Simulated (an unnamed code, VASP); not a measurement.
# Two plane-wave programs on HgTe

```
CELL_PARAMETERS angstrom
4.70197 0.00000 0.00000
0.00000 6.64960 0.00000
0.00000 0.00000 24.40395
ATOMIC_POSITIONS crystal
Hg 0.50000 0.50000 0.30733
Hg 0.00000 0.00000 0.40366
Hg 0.50000 0.50000 0.50000
Hg 0.00000 0.00000 0.59634
Hg 0.50000 0.50000 0.69267
Te 0.00000 0.75000 0.30733
Te 0.50000 0.25000 0.40366
Te 0.00000 0.75000 0.50000
Te 0.50000 0.25000 0.59634
Te 0.00000 0.75000 0.69267
```

Alike in both runs: task single point; functional PBE; k mesh 8 × 5 × 1; occupations gaussian, width 0.1 eV; no spin polarisation.

|  | VASP | unnamed code |
| --- | --- | --- |
| version | VASP 6.6.1 | unnamed code |
| potentials or method | VASP PAW PBE potentials, release 64 (Hg, Te) | scalar-relativistic, plane waves, PAW |
| plane-wave cutoff (eV) | 520 | 420 |
| valence electrons in the cell | 90 | 180 |

```csv
,VASP,unnamed code,unnamed code less VASP
gap on the k mesh at the Fermi level (eV),0.19,0.19,+0.003
least direct gap on the mesh (eV),0.19,0.19,+0.003
rms of the force components (eV/Å),0.342,0.342,+0.0007
```

VASP's potentials hold 90 valence electrons a cell and the unnamed code's 180, so a difference there can come from the potentials and not from the codes. The unnamed code's warnings: xc potential rough in thin density.

Neither program's run includes spin-orbit coupling.

Time and hardware:

|  | VASP | unnamed code |
| --- | --- | --- |
| wall time | not given | 42 s |
| run on | 1 core | 4 threads |
| processor | Intel Xeon 8259CL | Arm Neoverse V2 |
| launch command | `mpirun -np 1 vasp_std > vasp.out` | `dft run input.yaml --threads 4 --pin off --max-ram 9216MiB --backend cpu --events-out ev --progress --plain --runs-dir out` |

Each time is that of a single run on a host shared with other jobs, which can slow it. A time includes anything else that the run computed. The unnamed code was a development build. These times show the scale of the cost.
